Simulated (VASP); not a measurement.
# Ti in VASP: notebook

The runs below take Ti through relaxation of the atoms, with PBE.

Program: VASP 6.6.1. These are calculated values, not measurements. Logs are shortened: lines on timing, memory, paths and dates and some standing lists are left out, and cuts for length are marked.

## Step 1: The cell of the first run

The cell holds a slab with vacuum, 12 atoms: a = 5.815 Å, b = 5.815 Å, c = 20.748 Å, α = 90.00°, β = 90.00°, γ = 120.00°.

## Step 2: Relaxation of the atoms, PBE

INCAR

```
SYSTEM = Ti
ALGO     = Normal         ! electronic algorithm
DIPOL    = 0.5 0.5 0.500
EDIFF    = 1E-6           ! SCF threshold, eV
EDIFFG   = -0.03          ! ionic threshold
ENCUT    = 520            ! plane-wave cutoff, eV
GGA      = PE             ! functional
IBRION   = 2              ! ionic algorithm
IDIPOL   = 3            
ISIF     = 2              ! what is computed and relaxed
ISMEAR   = 0              ! smearing method
KPAR     = 2            
LASPH    = .True.         ! aspherical terms in the spheres
LCHARG   = .False.        ! write CHGCAR
LDIPOL   = .True.       
LREAL    = .False.        ! projectors in reciprocal space
LWAVE    = .False.        ! write WAVECAR
NELM     = 60             ! most SCF steps
NSW      = 90             ! ionic steps
PREC     = Accurate       ! precision mode
SIGMA    = 0.1            ! smearing width, eV
```

KPOINTS

```
k-points
0
Gamma
  4 4 1
  0 0 0
```

POSCAR

```
Ti
1.0
    5.8152957309      0.0000000000      0.0000000000
   -2.9076478655      5.0361938335      0.0000000000
    0.0000000000      0.0000000000     20.7481690814
Ti
12
Selective dynamics
Direct
    0.3333333333      0.1666666667      0.3855761908  F F F
    0.3333333333      0.6666666667      0.3855761908  F F F
    0.8333333333      0.1666666667      0.3855761908  F F F
    0.8333333333      0.6666666667      0.3855761908  F F F
    0.6666666667      0.3333333333      0.5000000000  T T T
    0.6666666667      0.8333333333      0.5000000000  T T T
    0.1666666667      0.3333333333      0.5000000000  T T T
    0.1666666667      0.8333333333      0.5000000000  T T T
    0.0000000000      0.5000000000      0.6144238092  T T T
    0.0000000000      0.0000000000      0.6144238092  T T T
    0.5000000000      0.5000000000      0.6144238092  T T T
    0.5000000000      0.0000000000      0.6144238092  T T T
```

Potentials or basis: VASP PAW PBE potentials, release 64 (Ti_sv).

On the command line:

```sh
$ cat potpaw_PBE.64/Ti_sv/POTCAR > POTCAR
$ mpirun -np 2 vasp_std > vasp.out
```

OUTCAR:

```text
SYSTEM = Ti
   EDIFF = 1E-6
   EDIFFG = -0.03
   ENCUT = 520
   GGA = PE
   IBRION = 2
   ISIF = 2
   ISMEAR = 0
   LASPH = .True.
   LREAL = .False.
   NELM = 60
   NSW = 90
   PREC = Accurate

 ion  position               nearest neighbor table
   1  0.333  0.167  0.386-   7 2.91   5 2.91   8 2.91   4 2.91   4 2.91   3 2.91   3 2.91   2 2.91
                             2 2.91
   2  0.333  0.667  0.386-   8 2.91   6 2.91   7 2.91   3 2.91   3 2.91   4 2.91   4 2.91   1 2.91
                             1 2.91
   3  0.833  0.167  0.386-   5 2.91   7 2.91   6 2.91   2 2.91   2 2.91   1 2.91   1 2.91   4 2.91
                             4 2.91
   4  0.833  0.667  0.386-   6 2.91   8 2.91   5 2.91   1 2.91   1 2.91   2 2.91   2 2.91   3 2.91
                             3 2.91
   5  0.667  0.333  0.500-   3 2.91   9 2.91  12 2.91   1 2.91   4 2.91  11 2.91   8 2.91   8 2.91
                             7 2.91   7 2.91   6 2.91   6 2.91
   6  0.667  0.833  0.500-   4 2.91  10 2.91  11 2.91   2 2.91   3 2.91  12 2.91   7 2.91   7 2.91
                             8 2.91   8 2.91   5 2.91   5 2.91
   7  0.167  0.333  0.500-   1 2.91  11 2.91  10 2.91   3 2.91   2 2.91   9 2.91   6 2.91   6 2.91
                             5 2.91   5 2.91   8 2.91   8 2.91
   8  0.167  0.833  0.500-   2 2.91  12 2.91   9 2.91   4 2.91   1 2.91  10 2.91   5 2.91   5 2.91
                             6 2.91   6 2.91   7 2.91   7 2.91
   9  0.000  0.500  0.614-   5 2.91   8 2.91   7 2.91  12 2.91  12 2.91  11 2.91  11 2.91  10 2.91
[... 14 lines left out ...]
 A1 = (   5.8152957309,   0.0000000000,   0.0000000000)
 A2 = (  -2.9076478655,   5.0361938335,   0.0000000000)
 A3 = (   0.0000000000,   0.0000000000,  20.7481690814)

Analysis of symmetry for initial positions (statically):
=====================================================================
 Subroutine PRICEL returns following result:

  LATTYP: Found a hexagonal cell.
 ALAT       =     2.9076478654
 C/A-ratio  =     7.1357227703
[... 12 lines left out ...]
 Subroutine GETGRP returns: Found 12 space group operations
 (whereof  6 operations were pure point group operations)
 out of a pool of 24 trial point group operations.

The static configuration has the point symmetry C_3v.
 The point group associated with its full space group is D_3d.

Analysis of symmetry for dynamics (positions and initial velocities):
=====================================================================
 Subroutine PRICEL returns following result:

  LATTYP: Found a hexagonal cell.
 ALAT       =     2.9076478654
 C/A-ratio  =     7.1357227703
[... 12 lines left out ...]
 Subroutine GETGRP returns: Found 12 space group operations
 (whereof  6 operations were pure point group operations)
 out of a pool of 24 trial point group operations.

The dynamic configuration has the point symmetry C_3v.
 The point group associated with its full space group is D_3d.
[... 739 lines left out ...]
     83       0.9141      0.00000
     84       0.9141      0.00000
 [bands above 84 left out]

------------------------ aborting loop because EDIFF is reached ----------------------------------------

  FORCE on cell =-STRESS in cart. coord.  units (eV):
  Direction    XX          YY          ZZ          XY          YZ          ZX
  --------------------------------------------------------------------------------------
  -------------------------------------------------------------------------------------
  Total       -3.5189038     -3.5189038     -3.3855771      0.0000000      0.0000000      0.0000000
  in kB       -9.2782047     -9.2782047     -8.9266657      0.0000000      0.0000000      0.0000000
  external PRESSURE =      -9.1610250 kB  Pullay stress =       0.0000000 kB
[... 35 lines left out ...]
 number of electron     143.9999973 magnetization

------------------------ aborting loop because EDIFF is reached ----------------------------------------

 vacuum level on the upper side and lower side of the slab       (xc-potential included)         0.001        -0.015

  FORCE on cell =-STRESS in cart. coord.  units (eV):
  Direction    XX          YY          ZZ          XY          YZ          ZX
  --------------------------------------------------------------------------------------
  -------------------------------------------------------------------------------------
  Total       -2.5303814     -2.5303814     -0.8288359      0.0000000      0.0000000      0.0000000
  in kB       -6.6717929     -6.6717929     -2.1853707      0.0000000      0.0000000      0.0000000
  external PRESSURE =      -5.1763188 kB  Pullay stress =       0.0000000 kB
[... 27 lines left out ...]
  FREE ENERGIE OF THE ION-ELECTRON SYSTEM (eV)
  ---------------------------------------------------
  free  energy   TOTEN  =       -86.6172631184 eV

  energy  without entropy=      -86.5021985726  energy(sigma->0) =      -86.55973085

 dipolmoment           0.000000      0.000000     -0.000343 electrons x Angstroem

--------------------------------------- Ionic step        8  -------------------------------------------

 number of electron     143.9999970 magnetization

 dipolmoment           0.000000      0.000000      0.000023 electrons x Angstroem

 Free energy of the ion-electron system (eV)
  ---------------------------------------------------
  ext. energy  EPLUGINS =         0.00000000
  ---------------------------------------------------
  free energy    TOTEN  =       -86.61972817 eV

  energy without entropy =      -86.50597359  energy(sigma->0) =      -86.56285088

 E-fermi :  -0.0032     XC(G=0):  -4.8420

 val. band max:       -0.0428147358   @ k =   0.5000   0.0000   0.0000
 cond. band min:       0.0472972009   @ k =   0.2500   0.0000   0.0000
 fundamental gap:      0.0901119368
 Fermi energy:        -0.0032201266

 k-point     1 :       0.0000    0.0000    0.0000
  band No.  band energies     occupation
      1     -56.8839      2.00000
      2     -56.8712      2.00000
      3     -56.7918      2.00000
      4     -56.7918      2.00000
      5     -56.7918      2.00000
      6     -56.7903      2.00000
[... 337 lines left out ...]
     83       0.9428      0.00000
     84       0.9428      0.00000
 [bands above 84 left out]

------------------------ aborting loop because EDIFF is reached ----------------------------------------

 vacuum level on the upper side and lower side of the slab       (xc-potential included)        -0.008        -0.008

  FORCE on cell =-STRESS in cart. coord.  units (eV):
  Direction    XX          YY          ZZ          XY          YZ          ZX
  --------------------------------------------------------------------------------------
  -------------------------------------------------------------------------------------
  Total       -2.2566864     -2.2566864     -0.0597017      0.0000000     -0.0000000     -0.0000000
  in kB       -5.9501481     -5.9501481     -0.1574141      0.0000000     -0.0000000     -0.0000000
  external PRESSURE =      -4.0192368 kB  Pullay stress =       0.0000000 kB
[... 27 lines left out ...]
  FREE ENERGIE OF THE ION-ELECTRON SYSTEM (eV)
  ---------------------------------------------------
  free  energy   TOTEN  =       -86.6197281654 eV

  energy  without entropy=      -86.5059735921  energy(sigma->0) =      -86.56285088

 reached required accuracy - stopping structural energy minimisation

 vacuum level on the upper side and lower side of the slab         4.563         4.562
```

OSZICAR:

```text
N       E                     dE             d eps       ncg     rms          rms(c)
DAV:   1     0.183765084154E+04    0.18377E+04   -0.77455E+04   816   0.167E+03
DAV:   2     0.168645012537E+03   -0.16690E+04   -0.16412E+04   706   0.547E+02
DAV:   3    -0.475880134126E+02   -0.21623E+03   -0.20858E+03  1120   0.173E+02
DAV:   4    -0.982476738497E+02   -0.50660E+02   -0.49669E+02  1048   0.642E+01
[... 147 lines left out ...]
DAV:   7    -0.866197003725E+02   -0.37892E-04   -0.19628E-03   952   0.285E-01    0.314E-02
DAV:   8    -0.866197279625E+02   -0.27590E-04   -0.44550E-04   986   0.109E-01    0.212E-02
DAV:   9    -0.866197326932E+02   -0.47307E-05   -0.56682E-05   960   0.505E-02    0.205E-02
DAV:  10    -0.866197279336E+02    0.47596E-05   -0.37134E-05  1016   0.413E-02    0.320E-03
DAV:  11    -0.866197281654E+02   -0.23181E-06   -0.22480E-06   554   0.101E-02
   8 F= -.86619728E+02 E0= -.86562851E+02  d E =-.246505E-02
```

Run time: 23 min. Hardware: 2 MPI ranks of Intel Xeon 6975P-C (Granite Rapids), shared host; peak memory 0.84 GiB.

What came out:

| Property | Result |
| --- | --- |
| Free energy | -86.6197 eV |
| Energy gained by relaxing | 22.2 meV/atom |
| Ionic steps | 8 |
| Band gap on the k mesh | zero (bands 72 and 73 overlap by 0.67 eV) |

The path:
```tsv
step	energy change (eV)	largest force on free atoms (eV/Å)	pressure (GPa)
1	0.0000	0.4581	-1.83
2	-0.0384	0.4100	-1.72
3	-0.1247	0.2310	-1.36
4	-0.1091	0.6842	-0.50
5	-0.1543	0.3538	-1.04
6	-0.2029	0.2629	-0.92
7	-0.2637	0.0686	-0.52
8	-0.2661	0.0079	-0.40
```

Final structure:
```yaml
crystal:
  lattice:
    - [5.81530, 0.00000, 0.00000]
    - [-2.90765, 5.03619, 0.00000]
    - [0.00000, 0.00000, 20.74817]
  atoms:
    - { symbol: Ti, position: [0.33333, 0.16667, 0.38558] }
    - { symbol: Ti, position: [0.33333, 0.66667, 0.38558] }
    - { symbol: Ti, position: [0.83333, 0.16667, 0.38558] }
    - { symbol: Ti, position: [0.83333, 0.66667, 0.38558] }
    - { symbol: Ti, position: [0.66667, 0.33333, 0.49361] }
    - { symbol: Ti, position: [0.66667, 0.83333, 0.49361] }
    - { symbol: Ti, position: [0.16667, 0.33333, 0.49361] }
    - { symbol: Ti, position: [0.16667, 0.83333, 0.49361] }
    - { symbol: Ti, position: [0.00000, 0.50000, 0.60176] }
    - { symbol: Ti, position: [0.00000, 0.00000, 0.60176] }
    - { symbol: Ti, position: [0.50000, 0.50000, 0.60176] }
    - { symbol: Ti, position: [0.50000, 0.00000, 0.60176] }
```

## Step 3: Relaxation of the atoms, PBE

INCAR is that of step 2.

KPOINTS is that of step 2.

POSCAR is that of step 2.

Potentials or basis: VASP PAW PBE potentials, release 64 (Ti_sv).

On the command line:

```sh
$ cat potpaw_PBE.64/Ti_sv/POTCAR > POTCAR
$ mpirun -np 2 vasp_std > vasp.out
```

Wall time 53 min (2 MPI ranks of Intel Xeon Platinum 8259CL at 2.50GHz (Skylake/Cascade Lake), shared host); peak memory 0.86 GiB.

The run converged. Its results:

- Free energy: -86.6197 eV
- Energy gained by relaxing: 22.2 meV/atom
- Ionic steps: 8
- Band gap on the k mesh: zero (bands 72 and 73 overlap by 0.67 eV)

Step by step:
```
step  energy change (eV)  largest force on free atoms (eV/Å)  pressure (GPa)
   1              0.0000                              0.4581           -1.83
   2             -0.0384                              0.4100           -1.72
   3             -0.1247                              0.2310           -1.36
   4             -0.1091                              0.6842           -0.50
   5             -0.1543                              0.3538           -1.04
   6             -0.2029                              0.2629           -0.92
   7             -0.2637                              0.0686           -0.52
   8             -0.2661                              0.0079           -0.40
```

Final structure:
```cif
data_structure
_symmetry_space_group_name_H-M 'P 1'
_symmetry_Int_Tables_number 1
_cell_length_a 5.8153
_cell_length_b 5.8153
_cell_length_c 20.7482
_cell_angle_alpha 90.000
_cell_angle_beta 90.000
_cell_angle_gamma 120.000
_cell_volume 607.65
loop_
_atom_site_label
_atom_site_type_symbol
_atom_site_fract_x
_atom_site_fract_y
_atom_site_fract_z
_atom_site_occupancy
Ti1 Ti 0.33333 0.16667 0.38558 1
Ti2 Ti 0.33333 0.66667 0.38558 1
Ti3 Ti 0.83333 0.16667 0.38558 1
Ti4 Ti 0.83333 0.66667 0.38558 1
Ti5 Ti 0.66667 0.33333 0.49361 1
Ti6 Ti 0.66667 0.83333 0.49361 1
Ti7 Ti 0.16667 0.33333 0.49361 1
Ti8 Ti 0.16667 0.83333 0.49361 1
Ti9 Ti 0.00000 0.50000 0.60176 1
Ti10 Ti 0.00000 0.00000 0.60176 1
Ti11 Ti 0.50000 0.50000 0.60176 1
Ti12 Ti 0.50000 0.00000 0.60176 1
```

Levels at points of the mesh, in eV from the Fermi level:
| k point | band 68 | band 69 | band 70 | band 71 | band 72 | band 73 | band 74 | band 75 |
| --- | --- | --- | --- | --- | --- | --- | --- | --- |
| (0.00, 0.00, 0.00) | -0.07 | 0.39 | 0.39 | 0.39 | 0.49 | 0.49 | 0.49 | 0.66 |
| (0.50, 0.00, 0.00) | -0.51 | -0.48 | -0.48 | -0.19 | -0.19 | -0.17 | -0.17 | -0.04 |

The gap in the log of VASP goes by the Fermi energy; the results here count the filled bands.